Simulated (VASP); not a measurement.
Here is a VASP 6.6.1 calculation.

The input INCAR:

```
  PREC = Accurate
  ENCUT = 600
  EDIFF = 1E-6
  ISMEAR = 0
  SIGMA = 0.2
  LREAL = F
  LASPH = T
  NELM = 120
  ALGO = Normal
  ISIF = 2
  LWAVE = F
  LCHARG = T
  GGA = PE
  LELF = T
  LVHAR = T
  NBANDS = 19
  GGA_COMPAT = F
```

File KPOINTS:

```
Automatic mesh
0
Gamma
  6 6 5
```

Contents of POSCAR:

```
NaTaO
1.0
    3.4499488202      0.0000000000      0.0000000000
   -1.7249744101      2.9877433201      0.0000000000
    0.0000000000      0.0000000000      5.7834027443
Na Ta O
1 1 1
Direct
    0.6666666667      0.3333333333      0.0000000000
    0.0000000000      0.0000000000      0.5000000000
    0.3333333333      0.6666666667      0.5000000000
```

Potentials or basis: VASP PAW PBE potentials, release 64 (Na_pv, Ta_pv, O).

The run is started by

```console
$ cat potpaw_PBE.64/Na_pv/POTCAR potpaw_PBE.64/Ta_pv/POTCAR potpaw_PBE.64/O/POTCAR > POTCAR
$ mpirun -np 1 vasp_std > vasp.out
```

Q: Predict the band gap on the k mesh.

A: Zero (bands 12 and 13 overlap by 1.71 eV).

Q: Estimate the pressure.

A: 0.2 GPa.

Stress tensor (GPa, compression positive):
```
-0.05  0.00  0.00
 0.00 -0.05  0.00
 0.00  0.00  0.56
```

Caveat: spin-orbit coupling is left out, which moves the levels of the heavy elements.

The PBE single point behind this (3 atoms in its input) took 28 s of wall time on one MPI rank of Intel Xeon 8259CL. The host was shared with other jobs, which can slow a run.
